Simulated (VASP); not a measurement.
# ZrO2 (Fm-3m) in VASP: notebook

Runs on ZrO2. Level: PBE. Tasks: single point.

Everything below comes from runs of VASP 6.6.1. Logs are shortened: lines on timing, memory, paths and dates and some standing lists are left out, and cuts for length are marked.

**1. The cell of the first run**

The structure is cubic, space group Fm-3m (No. 225). Conventional cell: a = 4.840 Å, b = 4.840 Å, c = 4.840 Å, α = 90.00°, β = 90.00°, γ = 90.00°. Within 2.8 Å of Zr (site symmetry m-3m) lie 8 O at 2.10 Å. O (site symmetry -43m) has 4 Zr at 2.10 Å and 6 O at 2.42 Å within 2.8 Å.

**2. Single point, PBE**

INCAR reads:

```
SYSTEM = ZrO2
ALGO = Normal
EDIFF = 1E-6
ENCUT = 600
GGA = PE
GGA_COMPAT = .False.
ISIF = 2
ISMEAR = 0
LASPH = .True.
LCHARG = .True.
LELF = .True.
LREAL = .False.
LVHAR = .True.
LWAVE = .False.
NBANDS = 19
NELM = 120
PREC = Accurate
SIGMA = 0.01
```

KPOINTS reads:

```
k-points
0
Gamma
  4 4 4
  0 0 0
```

POSCAR reads:

```
ZrO2
1.0
    0.0000000000      2.4199695200      2.4199695200
    2.4199695200      0.0000000000      2.4199695200
    2.4199695200      2.4199695200      0.0000000000
Zr O
1 2
Direct
    0.0000000000      0.0000000000      0.0000000000
    0.2500000000      0.2500000000      0.2500000000
    0.7500000000      0.7500000000      0.7500000000
```

Potentials or basis: VASP PAW PBE potentials, release 64 (Zr_sv, O).

Started as:

```sh
cat potpaw_PBE.64/Zr_sv/POTCAR potpaw_PBE.64/O/POTCAR > POTCAR
mpirun -np 1 vasp_std > vasp.out
```

OUTCAR:

```text
SYSTEM = ZrO2
   EDIFF = 1E-6
   ENCUT = 600
   GGA = PE
   ISIF = 2
   ISMEAR = 0
   LASPH = .True.
   LREAL = .False.
   NELM = 120
   PREC = Accurate

 ion  position               nearest neighbor table
   1  0.000  0.000  0.000-   3 2.10   3 2.10   3 2.10   2 2.10   3 2.10   2 2.10   2 2.10   2 2.10

   2  0.250  0.250  0.250-   1 2.10   1 2.10   1 2.10   1 2.10
   3  0.750  0.750  0.750-   1 2.10   1 2.10   1 2.10   1 2.10

  LATTYP: Found a face centered cubic cell.
 ALAT       =     4.8399390400

  Lattice vectors:

 A1 = (   0.0000000000,   2.4199695200,   2.4199695200)
 A2 = (   2.4199695200,   0.0000000000,   2.4199695200)
 A3 = (   2.4199695200,   2.4199695200,   0.0000000000)

Analysis of symmetry for initial positions (statically):
=====================================================================
 Subroutine PRICEL returns:
 Original cell was already a primitive cell.

 Routine SETGRP: Setting up the symmetry group for a
 face centered cubic supercell.

 Subroutine GETGRP returns: Found 48 space group operations
[... 9 lines left out ...]

 Routine SETGRP: Setting up the symmetry group for a
 face centered cubic supercell.

 Subroutine GETGRP returns: Found 48 space group operations
[... 11 lines left out ...]
                                     Primitive cell

  volume of cell :      28.3439

  direct lattice vectors                    reciprocal lattice vectors
     0.000000000  2.419969520  2.419969520    -0.206614173  0.206614173  0.206614173
     2.419969520  0.000000000  2.419969520     0.206614173 -0.206614173  0.206614173
     2.419969520  2.419969520  0.000000000     0.206614173  0.206614173 -0.206614173

  length of vectors
     3.422353716  3.422353716  3.422353716     0.357866244  0.357866244  0.357866244

  position of ions in fractional coordinates (direct lattice)
     0.000000000  0.000000000  0.000000000
     0.250000000  0.250000000  0.250000000
     0.750000000  0.750000000  0.750000000

  ion indices of the primitive-cell ions
   primitive index   ion index
                 1           1
                 2           2
                 3           3

----------------------------------------------------------------------------------------

 KPOINTS: k-points

Automatic generation of k-mesh.
 Grid dimensions read from file:
 generate k-points for:    4    4    4

 Generating k-lattice:

[... 37 lines left out ...]
   ICHARG =      2    charge: 1-file 2-atom 10-const
   ISPIN  =      1    spin polarized calculation?
   LNONCOLLINEAR =      F non collinear calculations
   LSORBIT =      F    spin-orbit coupling
   LASPH  =      T    aspherical Exc in radial PAW
   ENCUT  =  600.0 eV  44.10 Ry    6.64 a.u.   6.84  6.84  6.84*2*pi/ulx,y,z
   NELM   =    120;   NELMIN=  2; NELMDL= -5     # of ELM steps
   EDIFF  = 0.1E-05   stopping-criterion for ELM
   LREAL  =      F    real-space projection
   EDIFFG = 0.1E-04   stopping-criterion for IOM
   NSW    =      0    number of steps for IOM
   IBRION =     -1    ionic relax: 0-MD 1-quasi-New 2-CG
   NFREE  =      0    steps in history (QN), initial steepest desc. (CG)
   ISIF   =      2    stress and relaxation
   ISYM   =      2    0-nonsym 1-usesym 2-fastsym
   POTIM  = 0.5000    time-step for ionic-motion
   TEBEG  =    0.0;   TEEND  =   0.0 temperature during run
   PSTRESS=    0.0 pullay stress
   NELECT =      24.0000    total number of electrons
   NUPDOWN=      -1.0000    fix difference up-down
   EMIN   =  10.00;   EMAX   =-10.00  energy-range for DOS
   EFERMI =   0.00;   METHOD = LEGACY
   ISMEAR =     0;   SIGMA  =   0.01  broadening in eV -4-tet -1-fermi 0-gaus
   EFERMI_NEDOS =   21; number of points for ismear=-14 and -15
   IALGO  =     38    algorithm
   IMIX   =      4    mixing-type and parameters
     AMIX     =   0.40;   BMIX     =  1.00
     AMIX_MAG =   1.60;   BMIX_MAG =  1.00
  volume/ion in A,a.u.               =       9.45        63.76
  Fermi-wavevector in a.u.,A,eV,Ry     =   1.548788  2.926785 32.636903  2.398745
  Thomas-Fermi vector in A             =   2.653688
   LORBIT       =      0    0 simple, 1 ext, 2 COOP (PROOUT), +10 PAW based schemes
   GGA     = PE    functional components
   LHFCALC =     F    Hartree Fock is set to
   AEXX    =    0.0000 exact exchange contribution
   IVDW    =     0    specifies the selected vdW correction
   LEPSILON=     F    determine dielectric tensor
   LRPA    =     F    only Hartree local field effects (RPA)
 non-spin polarized calculation
 Gauss-broadening in eV      SIGMA  =   0.01
  energy-cutoff  :      600.00
  volume of cell :       28.34
 maximum number of plane-waves:       960
   NGX = 13   NGY = 13   NGZ = 13

 number of electron      23.9999999 magnetization

 Free energy of the ion-electron system (eV)
  ---------------------------------------------------
  ext. energy  EPLUGINS =         0.00000000
  ---------------------------------------------------
  free energy    TOTEN  =       -27.77832957 eV

  energy without entropy =      -27.77832957  energy(sigma->0) =      -27.77832957

 E-fermi :   9.1976     XC(G=0): -12.6181

 val. band max:        9.0373940428   @ k =   0.5000   0.5000   0.0000
 cond. band min:      12.7845217834   @ k =   0.0000   0.0000   0.0000
 fundamental gap:      3.7471277406
 Fermi energy:         9.1975931857

 k-point     1 :       0.0000    0.0000    0.0000
  band No.  band energies     occupation
      1     -38.3708      2.00000
      2     -16.1909      2.00000
      3     -16.1909      2.00000
      4     -16.1909      2.00000
      5      -9.8840      2.00000
      6      -6.7751      2.00000
[... 153 lines left out ...]
      6      -7.5228      2.00000
[... 11 lines left out ...]
     18      22.4581      0.00000
     19      26.9480      0.00000

------------------------ aborting loop because EDIFF is reached ----------------------------------------

  FORCE on cell =-STRESS in cart. coord.  units (eV):
  Direction    XX          YY          ZZ          XY          YZ          ZX
  --------------------------------------------------------------------------------------
  -------------------------------------------------------------------------------------
  Total        9.9099672      9.9099672      9.9099672      0.0000000      0.0000000      0.0000000
  in kB      560.1742150    560.1742150    560.1742150      0.0000000      0.0000000      0.0000000
  external PRESSURE =     560.1742150 kB  Pullay stress =       0.0000000 kB

 VOLUME and BASIS-vectors are now :
 -----------------------------------------------------------------------------
  energy-cutoff  :      600.00
  volume of cell :       28.34
      direct lattice vectors                 reciprocal lattice vectors
     0.000000000  2.419969520  2.419969520    -0.206614173  0.206614173  0.206614173
     2.419969520  0.000000000  2.419969520     0.206614173 -0.206614173  0.206614173
     2.419969520  2.419969520  0.000000000     0.206614173  0.206614173 -0.206614173

 POSITION                                       TOTAL-FORCE (eV/Angst)
 -----------------------------------------------------------------------------------
      0.00000      0.00000      0.00000        -0.000000     -0.000000     -0.000000
      1.20998      1.20998      1.20998        -0.000000     -0.000000      0.000000
      3.62995      3.62995      3.62995         0.000000      0.000000      0.000000
 -----------------------------------------------------------------------------------
    total drift:                                0.000000      0.000000      0.000000

  FREE ENERGIE OF THE ION-ELECTRON SYSTEM (eV)
  ---------------------------------------------------
  free  energy   TOTEN  =       -27.7783295732 eV

  energy  without entropy=      -27.7783295732  energy(sigma->0) =      -27.77832957
```

stdout:

```text
POSCAR found type information on POSCAR ZrO
 POSCAR found :  2 types and       3 ions
 scaLAPACK will be used
 LDA part: xc-table for (Slater+PW92), standard interpolation
 POSCAR, INCAR and KPOINTS ok, starting setup
 FFT: planning ... GRIDC
 FFT: planning ... GRID_SOFT
 FFT: planning ... GRID
 WAVECAR not read
 entering main loop
```

Wall time 10 s (1 thread of Intel Xeon 6975P-C, shared host); peak memory 0.15 GiB.

What came out:

```yaml
Free_energy: -27.7783 eV
Pressure: 56.0 GPa
Band_gap_on_the_k_mesh: 3.75 eV, indirect (least direct gap 4.33 eV)
```

Caveat: the k points lie up to 0.56 Å⁻¹ apart.

**3. Single point, PBE**

INCAR reads:

```
PREC = Accurate ; ENCUT = 600
EDIFF = 1E-6 ; ISMEAR = 0
SIGMA = 0.01 ; LREAL = F
LASPH = T ; NELM = 120
ALGO = Normal ; ISIF = 2
LWAVE = F ; LCHARG = F
GGA = PE ; NBANDS = 19
GGA_COMPAT = F
```

KPOINTS reads:

```
regular mesh
0
Gamma
  4 4 4
```

POSCAR is that of step 2.

Potentials or basis: VASP PAW PBE potentials, release 64 (Zr_sv, O).

Started as:

```sh
cat potpaw_PBE.64/Zr_sv/POTCAR potpaw_PBE.64/O/POTCAR > POTCAR
mpirun -np 1 vasp_std > vasp.out
```

Run time: 9.2 s. Hardware: 1 thread of Intel Xeon 6975P-C, shared host; peak memory 0.15 GiB.

The run converged. Its results:

```
Free energy            : -27.7783 eV
Pressure               : 56.0 GPa
Band gap on the k mesh : 3.75 eV, indirect (least direct gap 4.33 eV)
```

Levels at points of the mesh, in eV from the valence-band top:
| k point | band 9 | band 10 | band 11 | band 12 | band 13 | band 14 | band 15 | band 16 |
| --- | --- | --- | --- | --- | --- | --- | --- | --- |
| (0.00, 0.00, 0.00) | -6.17 | -0.59 | -0.59 | -0.59 | 3.75 | 3.75 | 7.72 | 11.33 |
| (0.50, 0.00, 0.00) | -2.80 | -2.59 | -1.74 | -1.74 | 4.59 | 4.59 | 7.58 | 9.49 |
| (0.50, 0.50, 0.00) | -3.34 | -1.74 | -1.74 | 0.00 | 4.35 | 5.57 | 7.31 | 8.66 |

Caveat: the k points lie up to 0.56 Å⁻¹ apart.
